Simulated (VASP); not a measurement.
# AlGaN2 (P1) in VASP: single point with LDA

Aim: the single point of AlGaN2 with LDA.

Everything below comes from runs of VASP 6.6.1. Logs are shortened: lines on timing, memory, paths and dates and some standing lists are left out, and cuts for length are marked.

### 1 The cell of the first run

The typed cell holds 8 atoms: a = 3.119 Å, b = 3.119 Å, c = 10.565 Å, α = 73.81°, β = 77.69°, γ = 60.00°.

### 2 Single point, LDA

Input file INCAR:

```
ALGO     = Normal         # electronic algorithm
EDIFF    = 1E-6           # SCF threshold, eV
ENCUT    = 600            # plane-wave cutoff, eV
GGA      = CA             # functional
GGA_COMPAT= False        
ISIF     = 2              # what is computed and relaxed
ISMEAR   = 0              # smearing method
LASPH    = True           # aspherical terms in the spheres
LCHARG   = True           # write CHGCAR
LELF     = True           # ELF
LREAL    = False          # projectors in reciprocal space
LVHAR    = True         
LWAVE    = False          # write WAVECAR
NBANDS   = 36             # bands
NELM     = 120            # most SCF steps
PREC     = Accurate       # precision mode
SIGMA    = 0.05           # smearing width, eV
```

Input file KPOINTS:

```
Automatic mesh
0
Gamma
  8 8 3
  0.5 0.5 0.5
```

Input file POSCAR:

```
AlGaN2
1.0
   -3.1189806627      0.0000000000      0.0000000000
   -1.5594903314     -2.7011164878      0.0000000000
   -2.2525971453     -2.1008683794     10.1058717839
Al Ga N
2 2 4
Direct
   -0.1157277413     -0.2700313963      0.3471832238
   -0.2823944079     -0.6589202852      0.8471832238
    0.6346553961      0.5919737020      0.0960338117
    0.4679887294      0.2030848131      0.5960338117
    0.3653643751     -0.0363720136      0.9039068746
    0.5320310418      0.3525168753      0.4039068746
   -0.0536253650     -0.1251258516      0.1608760949
   -0.2202920316     -0.5140147405      0.6608760949
```

Potentials or basis: VASP PAW LDA potentials, release 64 (Al, Ga_d, N).

Command:

```bash
> cat potpaw_LDA.64/Al/POTCAR potpaw_LDA.64/Ga_d/POTCAR potpaw_LDA.64/N/POTCAR > POTCAR
> mpirun -np 1 vasp_std > vasp.out
```

OUTCAR:

```text
EDIFF = 1E-6
   ENCUT = 600
   GGA = CA
   ISIF = 2
   ISMEAR = 0
   LASPH = True
   LREAL = False
   NELM = 120
   PREC = Accurate

 ion  position               nearest neighbor table
   1  0.884  0.730  0.347-   7 1.88   6 1.89   6 1.89   6 1.89   4 3.09   4 3.09   4 3.09   3 3.11
                             3 3.11   3 3.11
   2  0.718  0.341  0.847-   8 1.88   5 1.89   5 1.89   5 1.89   3 2.87   3 3.05   4 3.11   4 3.11
                             4 3.11
   3  0.635  0.592  0.096-   7 1.92   7 1.92   7 1.92   5 2.15   2 2.87   2 3.05   1 3.11   1 3.11
                             1 3.11
   4  0.468  0.203  0.596-   8 1.92   8 1.92   8 1.92   6 1.94   1 3.09   1 3.09   1 3.09   2 3.11
                             2 3.11   2 3.11
   5  0.365  0.964  0.904-   2 1.89   2 1.89   2 1.89   3 2.15
   6  0.532  0.353  0.404-   1 1.89   1 1.89   1 1.89   4 1.94
   7  0.946  0.875  0.161-   1 1.88   3 1.92   3 1.92   3 1.92
   8  0.780  0.486  0.661-   2 1.88   4 1.92   4 1.92   4 1.92

  LATTYP: Found a triclinic cell.
 ALAT       =     3.1189806627
 B/A-ratio  =     1.0000000000
 C/A-ratio  =     3.2534286066
 COS(alpha) =     0.0170760027
 COS(beta)  =     0.0853800133
 COS(gamma) =     0.5000000000

  Lattice vectors:

 A1 = (   1.5594903313,  -2.7011164878,   0.0000000000)
 A2 = (  -1.5594903314,  -2.7011164878,   0.0000000000)
 A3 = (   0.6931068139,  -0.6002481084, -10.1058717839)

Analysis of symmetry for initial positions (statically):
=====================================================================
 Subroutine PRICEL returns:
 Original cell was already a primitive cell.

 Routine SETGRP: Setting up the symmetry group for a
 triclinic supercell.

 Subroutine GETGRP returns: Found  1 space group operations
 (whereof  1 operations were pure point group operations)
 out of a pool of  2 trial point group operations.

The static configuration has the point symmetry C_1 .

Analysis of symmetry for dynamics (positions and initial velocities):
=====================================================================
 Subroutine PRICEL returns:
 Original cell was already a primitive cell.

 Routine SETGRP: Setting up the symmetry group for a
 triclinic supercell.

 Subroutine GETGRP returns: Found  1 space group operations
 (whereof  1 operations were pure point group operations)
 out of a pool of  2 trial point group operations.

The dynamic configuration has the point symmetry C_1 .
[... 115 lines left out ...]
   IBRION =     -1    ionic relax: 0-MD 1-quasi-New 2-CG
   NFREE  =      0    steps in history (QN), initial steepest desc. (CG)
   ISIF   =      2    stress and relaxation
   ISYM   =      2    0-nonsym 1-usesym 2-fastsym
   POTIM  = 0.5000    time-step for ionic-motion
   TEBEG  =    0.0;   TEEND  =   0.0 temperature during run
   PSTRESS=    0.0 pullay stress
   NELECT =      52.0000    total number of electrons
   NUPDOWN=      -1.0000    fix difference up-down
   EMIN   =  10.00;   EMAX   =-10.00  energy-range for DOS
   EFERMI =   0.00;   METHOD = LEGACY
   ISMEAR =     0;   SIGMA  =   0.05  broadening in eV -4-tet -1-fermi 0-gaus
   EFERMI_NEDOS =   21; number of points for ismear=-14 and -15
   IALGO  =     38    algorithm
   IMIX   =      4    mixing-type and parameters
     AMIX     =   0.40;   BMIX     =  1.00
     AMIX_MAG =   1.60;   BMIX_MAG =  1.00
  volume/ion in A,a.u.               =      10.64        71.82
  Fermi-wavevector in a.u.,A,eV,Ry     =   1.388991  2.624812 26.249656  1.929295
  Thomas-Fermi vector in A             =   2.513064
   LORBIT       =      0    0 simple, 1 ext, 2 COOP (PROOUT), +10 PAW based schemes
   GGA     = CA    functional components
   LHFCALC =     F    Hartree Fock is set to
   AEXX    =    0.0000 exact exchange contribution
   IVDW    =     0    specifies the selected vdW correction
   LEPSILON=     F    determine dielectric tensor
   LRPA    =     F    only Hartree local field effects (RPA)
 non-spin polarized calculation
 Gauss-broadening in eV      SIGMA  =   0.05
  energy-cutoff  :      600.00
  volume of cell :       85.14
 maximum number of plane-waves:      2861
 NGX is ok and might be reduce to    28
   NGX = 13   NGY = 13   NGZ = 43

 number of electron      52.0000005 magnetization

 Free energy of the ion-electron system (eV)
  ---------------------------------------------------
  ext. energy  EPLUGINS =         0.00000000
  ---------------------------------------------------
  free energy    TOTEN  =       -59.91007913 eV

  energy without entropy =      -59.91007913  energy(sigma->0) =      -59.91007913

 E-fermi :   6.1555     XC(G=0): -11.8576

 val. band max:        5.9525506075   @ k =   0.0625   0.0625   0.1667
 cond. band min:       8.9265556651   @ k =   0.0625   0.0625   0.1667
 fundamental gap:      2.9740050576
 Fermi energy:         6.1555200284

 k-point     1 :       0.0625    0.0625    0.1667
  band No.  band energies     occupation
      1      -9.9114      2.00000
      2      -9.4078      2.00000
      3      -8.7870      2.00000
      4      -8.3782      2.00000
      5      -7.8160      2.00000
      6      -7.7749      2.00000
[... 925 lines left out ...]
     35      15.7809      0.00000
     36      16.8065      0.00000

 [... further k-points ...]

------------------------ aborting loop because EDIFF is reached ----------------------------------------

  FORCE on cell =-STRESS in cart. coord.  units (eV):
  Direction    XX          YY          ZZ          XY          YZ          ZX
  --------------------------------------------------------------------------------------
  -------------------------------------------------------------------------------------
  Total       -0.5446133     -1.0546357      1.0149342      0.6986272     -2.2158426      3.1016322
  in kB      -10.2487056    -19.8464700     19.0993543     13.1469896    -41.6984307     58.3675016
  external PRESSURE =      -3.6652738 kB  Pullay stress =       0.0000000 kB

 VOLUME and BASIS-vectors are now :
 -----------------------------------------------------------------------------
  energy-cutoff  :      600.00
  volume of cell :       85.14
      direct lattice vectors                 reciprocal lattice vectors
    -3.118980663  0.000000000  0.000000000    -0.320617570  0.185108640 -0.032984125
    -1.559490331 -2.701116488  0.000000000     0.000000000 -0.370217280 -0.076962957
    -2.252597145 -2.100868379 10.105871784     0.000000000  0.000000000  0.098952374

 POSITION                                       TOTAL-FORCE (eV/Angst)
 -----------------------------------------------------------------------------------
     -4.67847     -2.70112      3.50859         0.078759     -0.039028      0.229684
     -4.67847     -2.70112      8.56153         0.118156      0.072919     -0.224187
     -3.11898     -1.80074      0.97051         0.615836     -0.673906     -0.483654
     -3.11898     -1.80074      6.02344        -0.015968      0.014758      0.163996
     -4.67847     -4.50186      9.13477        -1.252516      0.813828      0.354049
     -3.11898     -1.80074      4.08183         0.008187      0.001110     -0.174549
     -4.67847     -2.70112      1.62579         0.512916     -0.222356      0.280936
     -4.67847     -2.70112      6.67873        -0.065370      0.032675     -0.146274
 -----------------------------------------------------------------------------------
    total drift:                               -0.000049     -0.000432      0.000040

  FREE ENERGIE OF THE ION-ELECTRON SYSTEM (eV)
  ---------------------------------------------------
  free  energy   TOTEN  =       -59.9100791335 eV

  energy  without entropy=      -59.9100791335  energy(sigma->0) =      -59.91007913
```

It took 9.6 min on 1 thread of Oxide Virtual Turin-like, shared host; peak memory 0.38 GiB.

Results:

```
Free energy            : -59.9101 eV
Pressure               : -0.4 GPa
Largest force          : 1.535 eV/Å
Band gap on the k mesh : 2.97 eV
```

Forces in eV/Å, atoms in the order of the input:
```
Al   0.079 -0.039  0.230
Al   0.118  0.073 -0.224
Ga   0.616 -0.674 -0.484
Ga  -0.016  0.015  0.164
N   -1.253  0.814  0.354
N    0.008  0.001 -0.175
N    0.513 -0.222  0.281
N   -0.065  0.033 -0.146
```

Stress tensor (GPa, compression positive):
```
-1.02  1.31  5.84
 1.31 -1.98 -4.17
 5.84 -4.17  1.91
```

Levels at points of the mesh, in eV from the valence-band top:
| k point | band 24 | band 25 | band 26 | band 27 | band 28 | band 29 |
| --- | --- | --- | --- | --- | --- | --- |
| (0.06, 0.06, 0.17) | -0.47 | -0.21 | 0.00 | 2.97 | 4.82 | 5.62 |

Caveat: a shifted mesh leaves out Γ, where band edges can lie; forces of over 1 eV/Å act on the atoms, so gaps and moduli don't describe the material at rest.
